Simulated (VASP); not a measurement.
A run of VASP 6.6.1:

File INCAR:

```
PREC = Accurate
ENCUT = 520
EDIFF = 1E-8
ISMEAR = -1
SIGMA = 0.08
LREAL = F
LASPH = T
NELM = 80
ALGO = Normal
ISIF = 2
LWAVE = F
LCHARG = F
GGA = PE
LEFG = T
NBANDS = 12
```

File KPOINTS:

```
Automatic mesh
0
Gamma
  14 14 14
```

POSCAR

```
Tl
1.0
    0.0000000000      2.4470200483      2.4470200483
    2.4470200483      0.0000000000      2.4470200483
    2.4470200483      2.4470200483      0.0000000000
Tl
1
Direct
    0.0000000000      0.0000000000      0.0000000000
```

Potentials or basis: VASP PAW PBE potentials, release 64 (Tl_d).

Command:

```sh
$ cat potpaw_PBE.64/Tl_d/POTCAR > POTCAR
$ mpirun -np 1 vasp_std > vasp.out
```

Hardware: 1 thread of AMD EPYC 7R13, with other jobs on the host.

Problem. How long does it take, and how much memory?

Solution. Run time: 71 s on 1 thread of AMD EPYC 7R13, with other jobs on the host, peak memory 0.15 GiB. Counts: scf iterations 13, k points 104.
